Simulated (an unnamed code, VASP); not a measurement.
**One calculation of In3O, two programs**

```
CELL_PARAMETERS angstrom
2.90458 -1.67730 0.00284
2.90458 1.67730 0.00284
-2.02596 0.00000 9.39909
ATOMIC_POSITIONS crystal
In 0.37244 0.37244 0.10121
In 0.26458 0.26458 0.77960
In 0.80595 0.80595 0.41716
O 0.88978 0.88978 0.66065
```

Change from the starting cell: the structure that the rattled cell fell into.

Alike in both runs: functional PBE; k mesh 12 × 12 × 4; occupations gaussian, width 0.1 eV; no spin polarisation.

The unnamed code relaxed the structure, and its values are those at the end. VASP's run is a single point on that final structure, the one shown.

```csv
,VASP,unnamed code
version,VASP 6.6.1,unnamed code
potentials or method,"VASP PAW PBE potentials, release 64 (In_d, O)","scalar-relativistic, plane waves, PAW"
plane-wave cutoff (eV),520,420
valence electrons in the cell,45,45
```

The unnamed code gave:

```
gap on the k mesh at the Fermi level (eV) : none
pressure (GPa)                            : 0.0
rms of the force components (eV/Å)        : 0.002
```

Question: What did VASP give for the same quantities?

Answer: gap on the k mesh at the Fermi level (eV): none; pressure (GPa): 0.0; rms of the force components (eV/Å): 0.013.

A gap of «none» marks a metal or a gap that the smearing closes. The functional is the same, so the differences come from potentials, cutoffs and numerics.

Run times:

- unnamed code: 71 s of wall time on 1 thread of an Intel Xeon 6975P-C (Granite Rapids), started by `dft run input.yaml --threads 1 --pin off --max-ram 2560MiB --backend cpu --events-out ev --progress --plain --runs-dir out`.

Each time is that of a single run on a shared host, so it is rough. The unnamed code's time covers its whole relaxation, of 4 steps. The unnamed code was a development build.
